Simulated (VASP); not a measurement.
Write the native input for VASP 6.6.1 that does the following.

- Task: single point
- Functional: PBE
- Dispersion: D3(BJ)
- Potentials or basis: VASP PAW PBE potentials, release 64 (Se, W_sv)
- Cutoff: 400 eV
- k mesh: 6 × 6 × 1
- Occupations: gaussian, width 0.1 eV
- Spin: no spin polarisation
- Dipole correction: yes
- Further INCAR settings: ALGO = Normal; EDIFF = 1e-06; NBANDS = 20; NELMDL = -8

The structure of WSe2 lies in POSCAR:

```
WSe2
1.0
    3.2790275604      0.0000000000      0.0000000000
   -1.6395137802      2.8397211670      0.0000000000
    0.0000000000      0.0000000000     32.7374894635
Se W
2 1
Direct
    0.3333333333      0.6666666667      0.4485491284
    0.3333333333      0.6666666667      0.5514508716
    0.6666666667      0.3333333333      0.5000000000
```

This cell differs from its parent crystal: a layer taken out of the bulk.

These files were run (other wordings do the same):

INCAR

```
PREC = Accurate
ENCUT = 400
EDIFF = 1E-6
ISMEAR = 0
SIGMA = 0.1
LREAL = False
LASPH = True
NELM = 120
ALGO = Normal
ISIF = 2
LWAVE = False
LCHARG = False
LDIPOL = True
IDIPOL = 3
DIPOL = 0.5 0.5 0.500
GGA = PE
IVDW = 12
NBANDS = 20
GGA_COMPAT = False
NELMDL = -8
```

KPOINTS

```
regular mesh
0
Gamma
  6 6 1
```

Potentials or basis: VASP PAW PBE potentials, release 64 (Se, W_sv).

The run is started by

```bash
$ cat potpaw_PBE.64/Se/POTCAR potpaw_PBE.64/W_sv/POTCAR > POTCAR
$ mpirun -np 1 vasp_std > vasp.out
```

It gave:

```
Largest force              : 0.099 eV/Å
Band gap on the k mesh     : 1.65 eV (least direct gap 1.69 eV)
Dispersion energy per atom : -0.339 eV
```

Caveat: the cell differs from its parent crystal (a layer taken out of the bulk); spin-orbit coupling is left out, which moves the levels of the heavy elements.

It took 2.2 min on 1 thread of Intel Xeon 8259CL (shared host), peak memory 0.35 GiB.
